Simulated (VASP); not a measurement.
# Co (Fm-3m) in VASP: notebook

Runs on Co. Level: PBEsol. Tasks: single point, relaxation of cell and atoms.

Everything below comes from runs of VASP 6.6.1. Logs are shortened: lines on timing, memory, paths and dates and some standing lists are left out, and cuts for length are marked.

**1. The cell of the first run**

It takes space group Fm-3m (No. 225, cubic). The conventional cell has a = 3.409 Å, b = 3.409 Å, c = 3.409 Å, α = 90.00°, β = 90.00°, γ = 90.00°. Co (site symmetry m-3m) has 12 Co at 2.41 Å within 3.2 Å.

**2. Single point, PBEsol**

INCAR reads:

```
SYSTEM = Co
  PREC = Accurate
  ENCUT = 520
  EDIFF = 1E-6
  ISMEAR = -1
  SIGMA = 0.1
  LREAL = .FALSE.
  LASPH = .TRUE.
  NELM = 100
  ALGO = Normal
  ISIF = 2
  LWAVE = .FALSE.
  LCHARG = .FALSE.
  GGA = PS
  NBANDS = 10
```

KPOINTS reads:

```
Automatic mesh
0
G
  18 18 18
  0 0 0
```

POSCAR reads:

```
Co
1.0
    0.0000000000      1.7046286775      1.7046286775
    1.7046286775      0.0000000000      1.7046286775
    1.7046286775      1.7046286775      0.0000000000
Co
1
Direct
    0.0000000000      0.0000000000      0.0000000000
```

Potentials or basis: VASP PAW PBE potentials, release 64 (Co).

On the command line:

```bash
$ cat potpaw_PBE.64/Co/POTCAR > POTCAR
$ mpirun -np 1 vasp_std > vasp.out
```

OUTCAR:

```text
SYSTEM = Co
   PREC = Accurate
   ENCUT = 520
   EDIFF = 1E-6
   ISMEAR = -1
   LREAL = .FALSE.
   LASPH = .TRUE.
   NELM = 100
   ISIF = 2
   GGA = PS

 ion  position               nearest neighbor table
   1  0.000  0.000  0.000-

  LATTYP: Found a face centered cubic cell.
 ALAT       =     3.4092573550

  Lattice vectors:

 A1 = (   0.0000000000,   1.7046286775,   1.7046286775)
 A2 = (   1.7046286775,   0.0000000000,   1.7046286775)
 A3 = (   1.7046286775,   1.7046286775,   0.0000000000)

Analysis of symmetry for initial positions (statically):
=====================================================================
 Subroutine PRICEL returns:
 Original cell was already a primitive cell.

 Routine SETGRP: Setting up the symmetry group for a
 face centered cubic supercell.

 Subroutine GETGRP returns: Found 48 space group operations
 (whereof 48 operations were pure point group operations)
 out of a pool of 48 trial point group operations.

The static configuration has the point symmetry O_h .

Analysis of symmetry for dynamics (positions and initial velocities):
=====================================================================
 Subroutine PRICEL returns:
 Original cell was already a primitive cell.

 Routine SETGRP: Setting up the symmetry group for a
 face centered cubic supercell.

 Subroutine GETGRP returns: Found 48 space group operations
 (whereof 48 operations were pure point group operations)
 out of a pool of 48 trial point group operations.

The dynamic configuration has the point symmetry O_h .

 Subroutine INISYM returns: Found 48 space group operations
 (whereof 48 operations are pure point group operations),
 and found     1 'primitive' translations

----------------------------------------------------------------------------------------

                                     Primitive cell

  volume of cell :       9.9065

  direct lattice vectors                    reciprocal lattice vectors
     0.000000000  1.704628677  1.704628677    -0.293319012  0.293319012  0.293319012
     1.704628677  0.000000000  1.704628677     0.293319012 -0.293319012  0.293319012
     1.704628677  1.704628677  0.000000000     0.293319012  0.293319012 -0.293319012

  length of vectors
     2.410708995  2.410708995  2.410708995     0.508043432  0.508043432  0.508043432

  position of ions in fractional coordinates (direct lattice)
     0.000000000  0.000000000  0.000000000

  ion indices of the primitive-cell ions
   primitive index   ion index
                 1           1

----------------------------------------------------------------------------------------

 KPOINTS: Automatic mesh

Automatic generation of k-mesh.
 Grid dimensions read from file:
 generate k-points for:   18   18   18

 Generating k-lattice:

  Cartesian coordinates                     Fractional coordinates (reciprocal lattice)
    -0.016295501  0.016295501  0.016295501     0.055555556  0.000000000  0.000000000
     0.016295501 -0.016295501  0.016295501     0.000000000  0.055555556  0.000000000
     0.016295501  0.016295501 -0.016295501     0.000000000  0.000000000  0.055555556

  Length of vectors
     0.028224635  0.028224635  0.028224635

  Shift w.r.t. Gamma in fractional coordinates (k-lattice)
     0.000000000  0.000000000  0.000000000

 Subroutine IBZKPT returns following result:
 ===========================================

 Found    195 irreducible k-points:

 Following reciprocal coordinates:
            Coordinates               Weight
  0.000000  0.000000  0.000000      1.000000
  0.055556  0.000000  0.000000      8.000000
  0.111111  0.000000  0.000000      8.000000
  0.166667  0.000000  0.000000      8.000000
  0.222222  0.000000  0.000000      8.000000
  0.277778  0.000000  0.000000      8.000000
[... 16 lines left out ...]
 -0.277778  0.055556  0.000000     24.000000
 -0.222222  0.055556  0.000000     24.000000
 [... further k-points ...]
   k-points           NKPTS =    195   k-points in BZ     NKDIM =    195   number of bands    NBANDS=     10
   number of dos      NEDOS =    301   number of ions     NIONS =      1
   total plane-waves  NPLWV =   5832
   dimension x,y,z NGX =    18 NGY =   18 NGZ =   18
   dimension x,y,z NGXF=    36 NGYF=   36 NGZF=   36
   ions per type =               1
   NGX,Y,Z   is equivalent  to a cutoff of  12.41, 12.41, 12.41 a.u.
   NGXF,Y,Z  is equivalent  to a cutoff of  24.83, 24.83, 24.83 a.u.
 SYSTEM =  Co
   PREC   = accura    normal or accurate (medium, high low for compatibility)
   ISTART =      0    job   : 0-new  1-cont  2-samecut
   ICHARG =      2    charge: 1-file 2-atom 10-const
   ISPIN  =      1    spin polarized calculation?
   LNONCOLLINEAR =      F non collinear calculations
   LSORBIT =      F    spin-orbit coupling
   LASPH  =      T    aspherical Exc in radial PAW
   ENCUT  =  520.0 eV  38.22 Ry    6.18 a.u.   4.48  4.48  4.48*2*pi/ulx,y,z
   NELM   =    100;   NELMIN=  2; NELMDL= -5     # of ELM steps
   EDIFF  = 0.1E-05   stopping-criterion for ELM
   LREAL  =      F    real-space projection
   EDIFFG = 0.1E-04   stopping-criterion for IOM
   NSW    =      0    number of steps for IOM
   IBRION =     -1    ionic relax: 0-MD 1-quasi-New 2-CG
   NFREE  =      0    steps in history (QN), initial steepest desc. (CG)
   ISIF   =      2    stress and relaxation
   ISYM   =      2    0-nonsym 1-usesym 2-fastsym
   POTIM  = 0.5000    time-step for ionic-motion
   TEBEG  =    0.0;   TEEND  =   0.0 temperature during run
   PSTRESS=    0.0 pullay stress
   NELECT =       9.0000    total number of electrons
   NUPDOWN=      -1.0000    fix difference up-down
   EMIN   =  10.00;   EMAX   =-10.00  energy-range for DOS
   EFERMI =   0.00;   METHOD = LEGACY
   ISMEAR =    -1;   SIGMA  =   0.10  broadening in eV -4-tet -1-fermi 0-gaus
   EFERMI_NEDOS =   21; number of points for ismear=-14 and -15
   IALGO  =     38    algorithm
   IMIX   =      4    mixing-type and parameters
     AMIX     =   0.40;   BMIX     =  1.00
     AMIX_MAG =   1.60;   BMIX_MAG =  1.00
  volume/ion in A,a.u.               =       9.91        66.85
  Fermi-wavevector in a.u.,A,eV,Ry     =   1.585560  2.996273 34.205032  2.513999
  Thomas-Fermi vector in A             =   2.685005
   LORBIT       =      0    0 simple, 1 ext, 2 COOP (PROOUT), +10 PAW based schemes
   GGA     = PS    functional components
   LHFCALC =     F    Hartree Fock is set to
   AEXX    =    0.0000 exact exchange contribution
   IVDW    =     0    specifies the selected vdW correction
   LEPSILON=     F    determine dielectric tensor
   LRPA    =     F    only Hartree local field effects (RPA)
 non-spin polarized calculation
  energy-cutoff  :      520.00
  volume of cell :        9.91
 maximum number of plane-waves:       283
 NGX is ok and might be reduce to    18
   NGX =  9   NGY =  9   NGZ =  9

 number of electron       9.0000006 magnetization

 Free energy of the ion-electron system (eV)
  ---------------------------------------------------
  ext. energy  EPLUGINS =         0.00000000
  ---------------------------------------------------
  free energy    TOTEN  =        -7.62203111 eV

  energy without entropy =       -7.55104123  energy(sigma->0) =       -7.58653617

 E-fermi :  11.3397     XC(G=0): -14.1460

 val. band max:       11.3374115398   @ k =  -0.3333   0.2778   0.0556
 cond. band min:      11.3398218847   @ k =  -0.4444   0.4444   0.1111
 fundamental gap:      0.0024103449
 Fermi energy:        11.3397156247

 k-point     1 :       0.0000    0.0000    0.0000
  band No.  band energies     occupation
      1       1.9223      2.00000
      2       9.2930      2.00000
      3       9.2930      2.00000
      4       9.2930      2.00000
      5      10.7516      1.99443
      6      10.7516      1.99443
      7      35.1422      0.00000
      8      40.3976      0.00000
      9      40.3976      0.00000
     10      40.3976      0.00000

 k-point     2 :       0.0556    0.0000    0.0000
  band No.  band energies     occupation
      1       2.0546      2.00000
      2       9.2478      2.00000
      3       9.3287      2.00000
      4       9.3287      2.00000
      5      10.7347      1.99529
      6      10.7347      1.99529
      7      34.9648      0.00000
      8      38.8272      0.00000
      9      40.2276      0.00000
     10      40.2276      0.00000

 k-point     3 :       0.1111    0.0000    0.0000
  band No.  band energies     occupation
      1       2.4439      2.00000
      2       9.1255      2.00000
      3       9.4217      2.00000
      4       9.4217      2.00000
      5      10.6986      1.99672
      6      10.6986      1.99672
      7      33.8925      0.00000
      8      37.0127      0.00000
      9      39.8476      0.00000
     10      39.8476      0.00000

 k-point     4 :       0.1667    0.0000    0.0000
  band No.  band energies     occupation
      1       3.0659      2.00000
      2       8.9644      2.00000
      3       9.5254      2.00000
      4       9.5254      2.00000
      5      10.6895      1.99700
      6      10.6895      1.99700
      7      31.5187      0.00000
      8      36.3004      0.00000
      9      39.4336      0.00000
     10      39.4336      0.00000

 k-point     5 :       0.2222    0.0000    0.0000
  band No.  band energies     occupation
      1       3.8684      2.00000
      2       8.8308      2.00000
      3       9.5693      2.00000
      4       9.5693      2.00000
      5      10.7749      1.99298
      6      10.7749      1.99298
      7      28.7740      0.00000
      8      35.8126      0.00000
      9      39.0642      0.00000
     10      39.0642      0.00000

 k-point     6 :       0.2778    0.0000    0.0000
  band No.  band energies     occupation
      1       4.7465      2.00000
      2       8.8328      2.00000
      3       9.5233      2.00000
      4       9.5233      2.00000
      5      10.9751      1.94913
      6      10.9751      1.94913
      7      26.0625      0.00000
      8      35.2409      0.00000
      9      38.7596      0.00000
     10      38.7596      0.00000

 k-point     7 :       0.3333    0.0000    0.0000
  band No.  band energies     occupation
      1       5.5111      2.00000
      2       9.1353      2.00000
      3       9.4261      2.00000
      4       9.4261      2.00000
      5      11.2339      1.48466
      6      11.2339      1.48466
      7      23.5176      0.00000
      8      34.6492      0.00000
      9      38.5180      0.00000
     10      38.5180      0.00000

 k-point     8 :       0.3889    0.0000    0.0000
  band No.  band energies     occupation
      1       5.9764      2.00000
      2       9.3266      2.00000
      3       9.3266      2.00000
      4       9.8410      2.00000
      5      11.4780      0.40109
      6      11.4780      0.40109
      7      21.2677      0.00000
      8      34.1490      0.00000
      9      38.3349      0.00000
     10      38.3349      0.00000

 k-point     9 :       0.4444    0.0000    0.0000
  band No.  band energies     occupation
      1       6.1669      2.00000
      2       9.2560      2.00000
      3       9.2560      2.00000
      4      10.7032      1.99656
      5      11.6495      0.08639
      6      11.6495      0.08638
      7      19.5593      0.00000
      8      33.8204      0.00000
      9      38.2139      0.00000
     10      38.2139      0.00000
[... 118 lines left out ...]
 k-point    19 :       0.5000    0.0556    0.0000
  band No.  band energies     occupation
      1       6.2911      2.00000
      2       9.1523      2.00000
      3       9.2946      2.00000
      4      10.5152      1.99948
      5      11.7151      0.04579
      6      12.3656      0.00007
      7      18.9638      0.00000
      8      33.3618      0.00000
      9      37.0932      0.00000
     10      37.2008      0.00000

 k-point    20 :      -0.4444    0.0556    0.0000
  band No.  band energies     occupation
      1       6.2777      2.00000
      2       9.1701      2.00000
      3       9.2955      2.00000
      4      10.4420      1.99975
      5      11.6329      0.10122
      6      12.3218      0.00011
      7      19.2073      0.00000
      8      33.3271      0.00000
      9      36.8340      0.00000
     10      37.7725      0.00000

 k-point    21 :      -0.3889    0.0556    0.0000
  band No.  band energies     occupation
      1       6.1518      2.00000
      2       9.2390      2.00000
      3       9.3461      2.00000
      4       9.8754      2.00000
      5      11.4388      0.54148
      6      11.9807      0.00329
      7      20.6670      0.00000
      8      33.4619      0.00000
      9      36.7910      0.00000
     10      38.7356      0.00000

 k-point    22 :      -0.3333    0.0556    0.0000
  band No.  band energies     occupation
      1       5.7972      2.00000
      2       9.1906      2.00000
      3       9.3490      2.00000
      4       9.4374      2.00000
      5      11.1676      1.69652
      6      11.6426      0.09225
      7      22.7921      0.00000
      8      33.7345      0.00000
      9      37.0522      0.00000
     10      39.9097      0.00000

 k-point    23 :      -0.2778    0.0556    0.0000
  band No.  band energies     occupation
      1       5.1238      2.00000
      2       8.8081      2.00000
      3       9.4636      2.00000
      4       9.5456      2.00000
      5      10.8735      1.98128
      6      11.3305      1.04599
      7      25.2656      0.00000
      8      34.1041      0.00000
      9      37.5546      0.00000
     10      40.7212      0.00000

 k-point    24 :      -0.2222    0.0556    0.0000
  band No.  band energies     occupation
      1       4.2633      2.00000
      2       8.7471      2.00000
      3       9.5516      2.00000
      4       9.6220      2.00000
      5      10.6326      1.99830
      6      11.0604      1.88458
      7      27.9382      0.00000
      8      34.5352      0.00000
      9      38.1640      0.00000
     10      40.8987      0.00000

 [... further k-points ...]
[... 5 lines left out ...]
  --------------------------------------------------------------------------------------
  -------------------------------------------------------------------------------------
  Total       -0.0618592     -0.0618592     -0.0618592      0.0000000      0.0000000     -0.0000000
  in kB      -10.0045094    -10.0045094    -10.0045094      0.0000000      0.0000000     -0.0000000
  external PRESSURE =     -10.0045094 kB  Pullay stress =       0.0000000 kB

 VOLUME and BASIS-vectors are now :
 -----------------------------------------------------------------------------
  energy-cutoff  :      520.00
  volume of cell :        9.91
      direct lattice vectors                 reciprocal lattice vectors
     0.000000000  1.704628677  1.704628677    -0.293319012  0.293319012  0.293319012
     1.704628677  0.000000000  1.704628677     0.293319012 -0.293319012  0.293319012
     1.704628677  1.704628677  0.000000000     0.293319012  0.293319012 -0.293319012

 POSITION                                       TOTAL-FORCE (eV/Angst)
 -----------------------------------------------------------------------------------
      0.00000      0.00000      0.00000        -0.000000      0.000000     -0.000000
 -----------------------------------------------------------------------------------
    total drift:                                0.000000     -0.000000     -0.000000

  FREE ENERGIE OF THE ION-ELECTRON SYSTEM (eV)
  ---------------------------------------------------
  free  energy   TOTEN  =        -7.6220311124 eV

  energy  without entropy=       -7.5510412291  energy(sigma->0) =       -7.58653617
```

Wall time 24 s (1 thread of Intel Xeon Platinum 8259CL at 2.50GHz (Skylake/Cascade Lake), shared host); peak memory 0.13 GiB.

What came out:

- Free energy: -7.6220 eV
- Pressure: -1.0 GPa

Levels at points of the mesh, in eV from the Fermi level:
| k point | band 2 | band 3 | band 4 | band 5 | band 6 | band 7 |
| --- | --- | --- | --- | --- | --- | --- |
| (0.00, 0.00, 0.00) | -2.05 | -2.05 | -2.05 | -0.59 | -0.59 | 23.80 |
| (0.50, 0.00, 0.00) | -2.11 | -2.11 | -0.21 | 0.37 | 0.37 | 7.53 |
| (0.50, 0.50, 0.00) | -4.42 | 0.36 | 0.61 | 0.61 | 2.84 | 11.11 |

Caveat: the PAW data sets were made with another functional, which shifts forces and pressure a little; the run has no spin polarisation. Spin polarisation is off, so any magnetic state and its effect on volume and gap are missing.

**3. Single point, PBEsol (volume scaled by 1.04)**

INCAR reads:

```
PREC     = Accurate       # precision mode
ENCUT    = 520            # plane-wave cutoff, eV
EDIFF    = 1E-7           # SCF threshold, eV
ISMEAR   = -1             # smearing method
SIGMA    = 0.1            # smearing width, eV
LREAL    = False          # projectors in reciprocal space
LASPH    = True           # aspherical terms in the spheres
NELM     = 100            # most SCF steps
ALGO     = Normal         # electronic algorithm
ISIF     = 2              # what is computed and relaxed
LWAVE    = False          # write WAVECAR
LCHARG   = False          # write CHGCAR
GGA      = PS             # functional
NBANDS   = 10             # bands
```

KPOINTS reads:

```
Automatic mesh
0
Gamma
  18 18 18
```

POSCAR reads:

```
Co
1.0
    0.0000000000      1.7270605746      1.7270605746
    1.7270605746      0.0000000000      1.7270605746
    1.7270605746      1.7270605746      0.0000000000
Co
1
Direct
    0.0000000000      0.0000000000      0.0000000000
```

Potentials or basis: VASP PAW PBE potentials, release 64 (Co).

On the command line:

```bash
$ cat potpaw_PBE.64/Co/POTCAR > POTCAR
$ mpirun -np 1 vasp_std > vasp.out
```

Run time: 16 s. Hardware: 1 thread of Intel Xeon Platinum 8259CL at 2.50GHz (Skylake/Cascade Lake), shared host; peak memory 0.13 GiB.

Results (log left out):

- Free energy: -7.6067 eV
- Pressure: -10.9 GPa

Levels at points of the mesh, in eV from the Fermi level:
```tsv
k point	band 1	band 2	band 3	band 4	band 5	band 6	band 7	band 8
(0.00, 0.00, 0.00)	-9.15	-1.93	-1.93	-1.93	-0.55	-0.55	23.50	28.46
(0.50, 0.00, 0.00)	-4.88	-1.99	-1.99	-0.16	0.35	0.35	7.19	22.08
(0.50, 0.50, 0.00)	-4.84	-4.17	0.34	0.57	0.57	2.78	10.71	15.66
```

Caveat: the PAW data sets were made with another functional, which shifts forces and pressure a little; the run has no spin polarisation. Spin polarisation is off, so any magnetic state and its effect on volume and gap are missing.

**4. Single point, PBEsol (volume scaled by 1.08)**

INCAR reads:

```
SYSTEM = Co
ALGO = Normal
EDIFF = 1E-6
ENCUT = 520
GGA = PS
ISIF = 2
ISMEAR = -1
LASPH = .TRUE.
LCHARG = .FALSE.
LREAL = .FALSE.
LWAVE = .FALSE.
NBANDS = 10
NELM = 60
PREC = Accurate
SIGMA = 0.1
```

KPOINTS reads:

```
k-points
0
G
  18 18 18
  0 0 0
```

POSCAR reads:

```
Co
1.0
    0.0000000000      1.7489244219      1.7489244219
    1.7489244219      0.0000000000      1.7489244219
    1.7489244219      1.7489244219      0.0000000000
Co
1
Direct
    0.0000000000      0.0000000000      0.0000000000
```

On the command line:

```bash
$ cat potpaw_PBE.64/Co/POTCAR > POTCAR
$ mpirun -np 1 vasp_std > vasp.out
```

It took 21 s on 1 thread of Intel Xeon Platinum 8259CL at 2.50GHz (Skylake/Cascade Lake), shared host; peak memory 0.13 GiB.

The run converged. Its results:

```yaml
Free_energy: -7.5695 eV
Pressure: -18.8 GPa
```

Levels at points of the mesh, in eV from the Fermi level:
```tsv
k point	band 2	band 3	band 4	band 5	band 6	band 7
(0.00, 0.00, 0.00)	-1.82	-1.82	-1.82	-0.52	-0.52	23.21
(0.50, 0.00, 0.00)	-1.87	-1.87	-0.11	0.33	0.33	6.88
(0.50, 0.50, 0.00)	-3.95	0.33	0.54	0.54	2.73	10.34
```

Caveat: the PAW data sets were made with another functional, which shifts forces and pressure a little; the run has no spin polarisation. Spin polarisation is off, so any magnetic state and its effect on volume and gap are missing.

(Continued in part 2 of 2.)
